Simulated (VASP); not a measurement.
Set up this calculation in VASP 6.6.1, as the native input.

* Task: relaxation of cell and atoms
* Functional: PBE
* Potentials or basis: VASP PAW PBE potentials, release 64 (Cr_pv, Co)
* Cutoff: 600 eV
* k mesh: 14 × 14 × 14
* Occupations: gaussian, width 0.1 eV
* Spin: no spin polarisation
* Dipole correction: no
* Further INCAR settings: ALGO = Fast; EDIFF = 1e-07; IBRION = 2; EDIFFG = -0.01; NSW = 100; ISIF = 3

The structure of Cr3Co lies in POSCAR:

```
Cr3Co
1.0
    3.5649514268      0.0000000000      0.0000000000
    0.0000000000      3.5649514268      0.0000000000
    0.0000000000      0.0000000000      3.5649514268
Cr Co
3 1
Direct
    0.0000000000      0.5000000000      0.5000000000
    0.5000000000      0.0000000000      0.5000000000
    0.5000000000      0.5000000000      0.0000000000
    0.0000000000      0.0000000000      0.0000000000
```

These files were run (other wordings do the same):

INCAR

```
PREC = Accurate
ENCUT = 600
EDIFF = 1E-7
ISMEAR = 0
SIGMA = 0.1
LREAL = False
LASPH = True
NELM = 60
ALGO = Fast
ISIF = 3
LWAVE = False
LCHARG = False
GGA = PE
IBRION = 2
NSW = 100
EDIFFG = -0.01
```

KPOINTS

```
regular mesh
0
Gamma
  14 14 14
```

Potentials or basis: VASP PAW PBE potentials, release 64 (Cr_pv, Co).

Run with:

```bash
$ cat potpaw_PBE.64/Cr_pv/POTCAR potpaw_PBE.64/Co/POTCAR > POTCAR
$ mpirun -np 1 vasp_std > vasp.out
```

Results of the run:

```yaml
Relaxed_volume: 11.30 Å³/atom
Relaxed_cell: a = 3.563 Å, b = 3.563 Å, c = 3.563 Å, α = 90.00°, β = 90.00°, γ = 90.00°
Space_group_after_relaxing_to_0.1_Å: Pm-3m (No. 221)
Energy_gained_by_relaxing: 0.0 meV/atom
Ionic_steps: 3
Pressure_after_relaxing: 0.0 GPa
Band_gap_on_the_k_mesh: zero (an odd number of electrons rules out a gap without spin polarisation)
```

Caveat: the run has no spin polarisation.

Wall time 3.5 min on 1 thread of Intel(R) Xeon(R) 6975P-C (Granite Rapids), on a shared host, peak memory 0.28 GiB.
